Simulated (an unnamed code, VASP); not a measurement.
InP: VASP beside the unnamed code

File POSCAR:

```
InP
1.0
    0.0000000000      2.9537876370      2.9537876370
    2.9537876370      0.0000000000      2.9537876370
    2.9537876370      2.9537876370      0.0000000000
In P
1 1
Direct
    0.0000000000      0.0000000000      0.0000000000
    0.2500000000      0.2500000000      0.2500000000
```

INCAR.step1

```
  ALGO = Normal
  EDIFF = 1E-5
  ENCUT = 520
  GGA = PE
  ISIF = 2
  ISMEAR = 0
  LASPH = T
  LREAL = F
  LWAVE = T
  NBANDS = 16
  NELM = 80
  PREC = Accurate
  SIGMA = 0.01
```

File INCAR.step2:

```
  ALGO = Normal
  EDIFF = 1E-6
  ENCUT = 520
  GGA = PE
  HFSCREEN = 0.2079
  ISIF = 2
  ISMEAR = 0
  ISTART = 1
  LASPH = T
  LCHARG = T
  LELF = T
  LHFCALC = T
  LREAL = F
  LVHAR = T
  LWAVE = F
  NBANDS = 16
  NELM = 80
  PREC = Accurate
  PRECFOCK = Normal
  SIGMA = 0.01
```

Contents of KPOINTS:

```
k-points
0
Gamma
  4 4 4
```

Input for the unnamed code:

```yaml
crystal:
  lattice:
    - [0.0, 2.953787637, 2.953787637]
    - [2.953787637, 0.0, 2.953787637]
    - [2.953787637, 2.953787637, 0.0]
  atoms:
    - { symbol: In, position: [0.0, 0.0, 0.0] }
    - { symbol: P, position: [0.25, 0.25, 0.25] }
kpoints:
  mp_grid: { grid: [4, 4, 4] }
hamiltonian:
  xc: hse06
scf:
  occupations: { method: fixed }
  n_extra_bands: 4
output:
  forces: true
  stress: true
  eigenvalues: true
```

Alike in both runs: task single point; functional HSE06; k mesh 4 × 4 × 4; no spin polarisation.

|  | VASP | unnamed code |
| --- | --- | --- |
| version | VASP 6.6.1 | unnamed code |
| potentials or method | VASP PAW PBE potentials, release 64 (In_d, P) | plane waves, PAW |
| plane-wave cutoff (eV) | 520 | 420 |
| occupations | gaussian, width 0.01 eV | fixed |
| valence electrons in the cell | 18 | 18 |

The unnamed code gave:

- gap on the k mesh at the Fermi level (eV): 1.39
- pressure (GPa): 0.0

Q: What did VASP give for the same quantities?

A: gap on the k mesh at the Fermi level (eV): 1.39; pressure (GPa): -0.2.

The unnamed code's warnings: stress exchange threshold loose, stress scf threshold loose.

The k mesh is coarse, so the values compare programs but aren't converged.

Time and hardware:

|  | VASP | unnamed code |
| --- | --- | --- |
| wall time | not given | 8.6 s |
| run on | 1 core | 4 threads |
| processor | Intel Xeon Platinum 8259CL (Skylake/Cascade Lake) | Arm Neoverse N1 |
| launch command | `mpirun -np 1 vasp_std > vasp.out` | `dft run input.yaml --threads 4 --pin off --max-ram 3686MiB --backend cpu --events-out ev --progress --plain --runs-dir out` |

Each time is that of a single run on a host shared with other jobs, which can slow it. A time includes anything else that the run computed. The unnamed code was a development build.
